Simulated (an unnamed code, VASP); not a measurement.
This is a calculation of SiNi for the unnamed code.

File input.yaml:

```yaml
crystal:
  lattice:
    - [2.9814957675, 0.0, 0.0]
    - [0.0, 3.3234926684, 0.0]
    - [0.0, 0.0, 4.7389991708]
  atoms:
    - { symbol: Ni, position: [0.5, 0.5, 0.34249559], spin: 1.0 }
    - { symbol: Ni, position: [0.0, 0.0, 0.65750441], spin: 1.0 }
    - { symbol: Si, position: [0.5, 0.5, 0.84314316] }
    - { symbol: Si, position: [0.0, 0.0, 0.15685684] }
hamiltonian:
  xc: rpbe
  pseudopotentials: { kind: paw }
magnetization:
  spin_polarized: true
kpoints:
  mp_grid: { grid: [9, 8, 6] }
scf:
  occupations: { method: fermi_dirac, width: 0.05 }
output:
  forces: true
  stress: true
  eigenvalues: true
```

Potentials or basis: unnamed-code PAW.

The run is started by

```bash
$ dft run input.yaml --threads 2 --pin off --max-ram 5632MiB --backend cpu --events-out ev --progress --plain --runs-dir out
```

Question: Set up the same calculation for VASP 6.6.1. Potentials there: VASP PAW PBE potentials, release 64 (Ni, Si).

Answer: As run (the cutoff follows the program's own potentials):

The input INCAR:

```
ALGO = Normal
EDIFF = 1E-6
ENCUT = 520
GGA = RP
ISIF = 2
ISMEAR = -1
ISPIN = 2
LASPH = True
LCHARG = False
LMAXMIX = 4
LORBIT = 11
LREAL = False
LWAVE = False
MAGMOM = 1 1 0 0
NBANDS = 26
NELM = 150
PREC = Accurate
SIGMA = 0.05
```

The input KPOINTS:

```
k-points
0
Gamma
  9 8 6
```

File POSCAR:

```
SiNi
1.0
    2.9814957675      0.0000000000      0.0000000000
    0.0000000000      3.3234926684      0.0000000000
    0.0000000000      0.0000000000      4.7389991708
Ni Si
2 2
Direct
    0.5000000000      0.5000000000      0.3424955900
    0.0000000000      0.0000000000      0.6575044100
    0.5000000000      0.5000000000      0.8431431600
    0.0000000000      0.0000000000      0.1568568400
```

Potentials or basis: VASP PAW PBE potentials, release 64 (Ni, Si).

Run with:

```sh
$ cat potpaw_PBE.64/Ni/POTCAR potpaw_PBE.64/Si/POTCAR > POTCAR
$ mpirun -np 1 vasp_std > vasp.out
```

Both were run:

|  | VASP | unnamed code | unnamed code less VASP |
| --- | --- | --- | --- |
| gap on the k mesh at the Fermi level (eV) | none | none | - |
| pressure (GPa) | 2.5 | 2.7 | +0.15 |
| traceless stress, the component that is largest in VASP (GPa) | -0.77 | -0.96 | -0.193 |
| rms of the force components (eV/Å) | 0.025 | 0.021 | -0.0044 |
| net moment per atom (μB) | 0.00 | 0.00 | 0.000 |

VASP's potentials were made for PBE, not for RPBE. Atom by atom the forces differ by 0.006 eV/Å (rms over components). A gap of «none» marks a metal or a gap that the smearing closes. VASP's potentials hold 28 valence electrons a cell and the unnamed code's 44, so a difference there can come from the potentials and not from the codes.

Run times:

- unnamed code: 10 s of wall time on 2 threads of an Arm Neoverse V2, started by `dft run input.yaml --threads 2 --pin off --max-ram 5632MiB --backend cpu --events-out ev --progress --plain --runs-dir out`.

Each time is that of a single run on a shared host, so it is rough. A time includes anything else that the run computed. The unnamed code was a development build. These times show the scale of the cost.
